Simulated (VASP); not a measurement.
Cd3CuO, 10 atoms in the cell. The typed cell holds 10 atoms: a = 3.180 Å, b = 6.386 Å, c = 8.470 Å, α = 89.98°, β = 89.98°, γ = 90.00°. 

```yaml
Program: VASP 6.6.1
Task: single point
Functional: PBE
Potentials_or_basis: VASP PAW PBE potentials, release 64 (Cd, Cu, O)
Cutoff: 600 eV
k_mesh: 8 × 4 × 4
Occupations: gaussian, width 0.2 eV
Spin: no spin polarisation
Dipole_correction: no
Further_INCAR_settings: ALGO = Normal; EDIFF = 1e-06; NBANDS = 64
```

Potentials or basis: VASP PAW PBE potentials, release 64 (Cd, Cu, O).

The run is started by

```console
$ cat potpaw_PBE.64/Cd/POTCAR potpaw_PBE.64/Cu/POTCAR potpaw_PBE.64/O/POTCAR > POTCAR
$ mpirun -np 1 vasp_std > vasp.out
```

Hardware: 1 thread of AMD EPYC 9755 128-Core Processor, with other jobs on the host.

**Question.** Estimate the wall time of this run.

**Answer.** It took 18 min on 1 thread of AMD EPYC 9755 128-Core Processor, on a shared host, peak memory 0.79 GiB. Counts: scf iterations 15, k points 68.
